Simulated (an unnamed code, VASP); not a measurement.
# GeS in VASP and in the unnamed code

```
CELL_PARAMETERS angstrom
10.25627 0.00000 0.00000
0.00000 3.56667 0.00000
0.00000 0.00000 4.20928
ATOMIC_POSITIONS crystal
Ge 0.61743 0.25000 0.37578
Ge 0.88257 0.75000 0.87578
Ge 0.11743 0.25000 0.12422
Ge 0.38257 0.75000 0.62422
S 0.85234 0.25000 0.49087
S 0.64766 0.75000 0.99087
S 0.35234 0.25000 0.00913
S 0.14766 0.75000 0.50913
```

Change from the starting cell: volume scaled by 0.94, ions relaxed.

Alike in both runs: functional PBE; k mesh 5 × 12 × 10; occupations fermi-dirac, width 0.02 eV; no spin polarisation.

The unnamed code relaxed the structure, and its values are those at the end. VASP's run is a single point on that final structure, the one shown.

|  | VASP | unnamed code |
| --- | --- | --- |
| version | VASP 6.6.1 | unnamed code |
| potentials or method | VASP PAW PBE potentials, release 64 (Ge_d, S) | plane-wave PAW, scalar-relativistic |
| plane-wave cutoff (eV) | 500 | 420 |
| valence electrons in the cell | 80 | 80 |

```tsv
	VASP	unnamed code	unnamed code less VASP
pressure (GPa)	4.7	4.8	+0.10
rms of the force components (eV/Å)	0.010	0.011	+0.0009
```

The functional is the same, so the differences come from potentials, cutoffs and numerics. The unnamed code's warnings: stress scf threshold loose.

How long it took:

- unnamed code: 188 s of wall time on 1 thread of an Intel Xeon Platinum 8259CL (Skylake/Cascade Lake), started by `dft run input.yaml --threads 1 --pin off --max-ram 3072MiB --backend cpu --events-out ev --progress --plain --runs-dir out`.

Each time is that of a single run on a shared host, so it is rough. The unnamed code's time covers its whole relaxation, of 4 steps. The unnamed code was a development build.
